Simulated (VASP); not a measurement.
# C (P6_3/mmc) in VASP: a series of runs

Runs on C. Level: LDA. Tasks: single point.

Program: VASP 6.6.1. These are calculated values, not measurements. Logs are shortened: lines on timing, memory, paths and dates and some standing lists are left out, and cuts for length are marked.

### Step 1. The cell of the first run

It takes space group P6_3/mmc (No. 194, hexagonal). The conventional cell has a = 2.402 Å, b = 2.402 Å, c = 8.789 Å, α = 90.00°, β = 90.00°, γ = 120.00°. C (site symmetry 3m) has 4 C at 1.53 Å within 2.0 Å. Within 2.0 Å of C (site symmetry 3m) lie 4 C at 1.53 to 1.58 Å.

### Step 2. Single point, LDA (atoms displaced along a vibrational mode, the cell strained)

INCAR

```
SYSTEM = C
PREC     = Accurate       ! precision mode
ENCUT    = 1300           ! plane-wave cutoff, eV
EDIFF    = 1E-6           ! SCF threshold, eV
ISMEAR   = 0              ! smearing method
SIGMA    = 0.05           ! smearing width, eV
LREAL    = .FALSE.        ! projectors in reciprocal space
LASPH    = .TRUE.         ! aspherical terms in the spheres
NELM     = 120            ! most SCF steps
ALGO     = Normal         ! electronic algorithm
ISIF     = 2              ! what is computed and relaxed
LWAVE    = .FALSE.        ! write WAVECAR
LCHARG   = .FALSE.        ! write CHGCAR
NBANDS   = 26             ! bands
GGA_COMPAT= .FALSE.
```

KPOINTS

```
Automatic mesh
0
G
  12 12 4
  0 0 0
```

POSCAR

```
C
1.0
    2.4024880687      0.0000000000      0.0000000000
   -1.2012440343      2.0806156998      0.0000000000
    0.0000000000      0.0000000000      8.7892647126
C
8
Direct
    0.0000000000      0.0000000000      0.0870930396
    0.0000000000      0.0000000000      0.5870930396
    0.0000000000      0.0000000000      0.4129069604
    0.0000000000      0.0000000000      0.9129069604
    0.3333333333      0.6666666667      0.1600876728
    0.6666666667      0.3333333333      0.6600876728
    0.3333333333      0.6666666667      0.3399123272
    0.6666666667      0.3333333333      0.8399123272
```

Potentials or basis: VASP PAW LDA potentials, release 64 (C_h).

Run with:

```bash
> cat potpaw_LDA.64/C_h/POTCAR > POTCAR
> mpirun -np 1 vasp_std > vasp.out
```

OUTCAR:

```text
SYSTEM = C
   PREC = Accurate
   ENCUT = 1300
   EDIFF = 1E-6
   ISMEAR = 0
   LREAL = .FALSE.
   LASPH = .TRUE.
   NELM = 120
   ISIF = 2

 ion  position               nearest neighbor table
   1  0.000  0.000  0.087-
   2  0.000  0.000  0.587-
   3  0.000  0.000  0.413-
   4  0.000  0.000  0.913-
   5  0.333  0.667  0.160-
   6  0.667  0.333  0.660-
   7  0.333  0.667  0.340-
   8  0.667  0.333  0.840-

  LATTYP: Found a hexagonal cell.
 ALAT       =     2.4024880687
 C/A-ratio  =     3.6584009832

  Lattice vectors:

 A1 = (   2.4024880687,   0.0000000000,   0.0000000000)
 A2 = (  -1.2012440343,   2.0806156998,   0.0000000000)
 A3 = (   0.0000000000,   0.0000000000,   8.7892647126)

Analysis of symmetry for initial positions (statically):
=====================================================================
 Subroutine PRICEL returns:
 Original cell was already a primitive cell.

 Routine SETGRP: Setting up the symmetry group for a
 hexagonal supercell.

 Subroutine GETGRP returns: Found 24 space group operations
 (whereof 12 operations were pure point group operations)
 out of a pool of 24 trial point group operations.

The static configuration has the point symmetry D_3d.
 The point group associated with its full space group is D_6h.

Analysis of symmetry for dynamics (positions and initial velocities):
=====================================================================
 Subroutine PRICEL returns:
 Original cell was already a primitive cell.

 Routine SETGRP: Setting up the symmetry group for a
 hexagonal supercell.

 Subroutine GETGRP returns: Found 24 space group operations
 (whereof 12 operations were pure point group operations)
 out of a pool of 24 trial point group operations.

The dynamic configuration has the point symmetry D_3d.
 The point group associated with its full space group is D_6h.

 Subroutine INISYM returns: Found 24 space group operations
 (whereof 12 operations are pure point group operations),
 and found     1 'primitive' translations

----------------------------------------------------------------------------------------

[... 98 lines left out ...]
   ISPIN  =      1    spin polarized calculation?
   LNONCOLLINEAR =      F non collinear calculations
   LSORBIT =      F    spin-orbit coupling
   LASPH  =      T    aspherical Exc in radial PAW
   ENCUT  = 1300.0 eV  95.55 Ry    9.77 a.u.   7.06  7.06 25.84*2*pi/ulx,y,z
   NELM   =    120;   NELMIN=  2; NELMDL= -5     # of ELM steps
   EDIFF  = 0.1E-05   stopping-criterion for ELM
   LREAL  =      F    real-space projection
   EDIFFG = 0.1E-04   stopping-criterion for IOM
   NSW    =      0    number of steps for IOM
   IBRION =     -1    ionic relax: 0-MD 1-quasi-New 2-CG
   NFREE  =      0    steps in history (QN), initial steepest desc. (CG)
   ISIF   =      2    stress and relaxation
   ISYM   =      2    0-nonsym 1-usesym 2-fastsym
   POTIM  = 0.5000    time-step for ionic-motion
   TEBEG  =    0.0;   TEEND  =   0.0 temperature during run
   PSTRESS=    0.0 pullay stress
   NELECT =      32.0000    total number of electrons
   NUPDOWN=      -1.0000    fix difference up-down
   EMIN   =  10.00;   EMAX   =-10.00  energy-range for DOS
   EFERMI =   0.00;   METHOD = LEGACY
   ISMEAR =     0;   SIGMA  =   0.05  broadening in eV -4-tet -1-fermi 0-gaus
   EFERMI_NEDOS =   21; number of points for ismear=-14 and -15
   IALGO  =     38    algorithm
   IMIX   =      4    mixing-type and parameters
     AMIX     =   0.40;   BMIX     =  1.00
     AMIX_MAG =   1.60;   BMIX_MAG =  1.00
  volume/ion in A,a.u.               =       5.49        37.06
  Fermi-wavevector in a.u.,A,eV,Ry     =   1.472955  2.783482 29.519169  2.169598
  Thomas-Fermi vector in A             =   2.587907
   LORBIT       =      0    0 simple, 1 ext, 2 COOP (PROOUT), +10 PAW based schemes
   GGA     = CA    functional components
   LHFCALC =     F    Hartree Fock is set to
   AEXX    =    0.0000 exact exchange contribution
   IVDW    =     0    specifies the selected vdW correction
   LEPSILON=     F    determine dielectric tensor
   LRPA    =     F    only Hartree local field effects (RPA)
 non-spin polarized calculation
 Gauss-broadening in eV      SIGMA  =   0.05
  energy-cutoff  :     1300.00
  volume of cell :       43.93
 maximum number of plane-waves:      4713
   NGX = 15   NGY = 15   NGZ = 51

 number of electron      32.0000000 magnetization

 Free energy of the ion-electron system (eV)
  ---------------------------------------------------
  ext. energy  EPLUGINS =         0.00000000
  ---------------------------------------------------
  free energy    TOTEN  =       -79.19774851 eV

  energy without entropy =      -79.19774851  energy(sigma->0) =      -79.19774851

 E-fermi :  12.8196     XC(G=0): -13.8277

 val. band max:       12.5182144243   @ k =   0.0000   0.0000   0.0000
 cond. band min:      15.1067088246   @ k =   0.3333   0.3333   0.5000
 fundamental gap:      2.5884944003
 Fermi energy:        12.8195803413

 k-point     1 :       0.0000    0.0000    0.0000
  band No.  band energies     occupation
      1     -10.3679      2.00000
      2      -9.0034      2.00000
      3      -8.7643      2.00000
      4      -5.5669      2.00000
      5      -2.8476      2.00000
      6       2.8938      2.00000
[... 685 lines left out ...]
     25      21.6233      0.00000
     26      22.6473      0.00000

 [... further k-points ...]
[... 5 lines left out ...]
  --------------------------------------------------------------------------------------
  -------------------------------------------------------------------------------------
  Total       12.9440863     12.9440863    -23.5790606      0.0000000      0.0000000     -0.0000000
  in kB      472.0373098    472.0373098   -859.8672829      0.0000000      0.0000000     -0.0000000
  external PRESSURE =      28.0691122 kB  Pullay stress =       0.0000000 kB

 VOLUME and BASIS-vectors are now :
 -----------------------------------------------------------------------------
  energy-cutoff  :     1300.00
  volume of cell :       43.93
      direct lattice vectors                 reciprocal lattice vectors
     2.402488069  0.000000000  0.000000000     0.416235158  0.240313480  0.000000000
    -1.201244034  2.080615700  0.000000000     0.000000000  0.480626961  0.000000000
     0.000000000  0.000000000  8.789264713     0.000000000  0.000000000  0.113775160

 POSITION                                       TOTAL-FORCE (eV/Angst)
 -----------------------------------------------------------------------------------
      0.00000      0.00000      0.76548         0.000000      0.000000      3.581720
      0.00000      0.00000      5.16012        -0.000000      0.000000      3.581720
      0.00000      0.00000      3.62915         0.000000     -0.000000     -3.581720
      0.00000      0.00000      8.02378        -0.000000     -0.000000     -3.581720
     -0.00000      1.38708      1.40705        -0.000000      0.000000     -2.829618
      1.20124      0.69354      5.80169         0.000000     -0.000000     -2.829618
     -0.00000      1.38708      2.98758         0.000000      0.000000      2.829618
      1.20124      0.69354      7.38221        -0.000000      0.000000      2.829618
 -----------------------------------------------------------------------------------
    total drift:                               -0.000000      0.000000      0.000000

  FREE ENERGIE OF THE ION-ELECTRON SYSTEM (eV)
  ---------------------------------------------------
  free  energy   TOTEN  =       -79.1977485056 eV

  energy  without entropy=      -79.1977485056  energy(sigma->0) =      -79.19774851
```

OSZICAR:

```text
N       E                     dE             d eps       ncg     rms          rms(c)
DAV:   1     0.145768712010E+03    0.14577E+03   -0.29644E+04  2964   0.251E+03
DAV:   2    -0.696195548996E+02   -0.21539E+03   -0.19700E+03  3924   0.335E+02
DAV:   3    -0.823284048969E+02   -0.12709E+02   -0.12542E+02  4004   0.720E+01
DAV:   4    -0.825227685437E+02   -0.19436E+00   -0.19353E+00  4012   0.889E+00
DAV:   5    -0.825270064705E+02   -0.42379E-02   -0.42337E-02  3926   0.128E+00    0.101E+01
DAV:   6    -0.800525447262E+02    0.24745E+01   -0.16434E+00  3592   0.706E+00    0.538E+00
DAV:   7    -0.791957339172E+02    0.85681E+00   -0.18733E+00  3672   0.753E+00    0.731E-01
DAV:   8    -0.791979419954E+02   -0.22081E-02   -0.63173E-02  3996   0.169E+00    0.265E-01
DAV:   9    -0.791977427833E+02    0.19921E-03   -0.11361E-03  3742   0.275E-01    0.367E-02
DAV:  10    -0.791977468368E+02   -0.40535E-05   -0.49629E-05  4066   0.492E-02    0.158E-02
DAV:  11    -0.791977485090E+02   -0.16721E-05   -0.16848E-06  2926   0.113E-02    0.234E-03
DAV:  12    -0.791977485056E+02    0.33806E-08   -0.62015E-07  2810   0.531E-03
   1 F= -.79197749E+02 E0= -.79197749E+02  d E =-.163570E-19
```

stdout:

```text
POSCAR found type information on POSCAR C
 POSCAR found :  1 types and       8 ions
 scaLAPACK will be used
 LDA part: xc-table for (Slater(with rela. corr.)+CA(PZ))
 , standard interpolation
 POSCAR, INCAR and KPOINTS ok, starting setup
 FFT: planning ... GRIDC
 FFT: planning ... GRID_SOFT
 FFT: planning ... GRID
 WAVECAR not read
 entering main loop
```

Wall time 2.7 min (1 thread of AMD EPYC 7R13 (Zen 3), shared host); peak memory 0.28 GiB.

What came out:

- Free energy: -79.1977 eV
- Pressure: 2.8 GPa
- Largest force: 3.582 eV/Å
- Band gap on the k mesh: 2.59 eV (least direct gap 3.23 eV)

Forces in eV/Å, atoms in the order of the input:
```
C    0.000  0.000  3.582
C    0.000  0.000  3.582
C    0.000  0.000 -3.582
C    0.000  0.000 -3.582
C    0.000  0.000 -2.830
C    0.000  0.000 -2.830
C    0.000  0.000  2.830
C    0.000  0.000  2.830
```

Stress tensor (GPa, compression positive):
```
 47.20   0.00   0.00
  0.00  47.20   0.00
  0.00   0.00 -85.99
```

Levels at points of the mesh, in eV from the valence-band top:
| k point | band 12 | band 13 | band 14 | band 15 | band 16 | band 17 | band 18 | band 19 | band 20 | band 21 |
| --- | --- | --- | --- | --- | --- | --- | --- | --- | --- | --- |
| (0.00, 0.00, 0.00) | -1.64 | -1.57 | -1.57 | 0.00 | 0.00 | 3.23 | 4.91 | 4.91 | 6.96 | 6.96 |
| (0.50, 0.00, 0.00) | -6.43 | -5.69 | -5.31 | -5.12 | -3.47 | 2.99 | 4.18 | 5.21 | 6.25 | 6.37 |
| (0.00, 0.00, 0.50) | -2.36 | -0.59 | -0.59 | -0.59 | -0.59 | 5.40 | 5.40 | 5.67 | 5.67 | 5.67 |
| (0.50, 0.00, 0.50) | -6.64 | -6.11 | -6.11 | -4.07 | -4.07 | 4.16 | 4.16 | 5.43 | 5.43 | 7.01 |

Caveat: the cell differs from its parent crystal (atoms displaced along a vibrational mode, the cell strained); the stress differs along the axes, from -86 to 47 GPa; forces of over 1 eV/Å act on the atoms, so gaps and moduli don't describe the material at rest.

(Continued in part 2 of 2.)
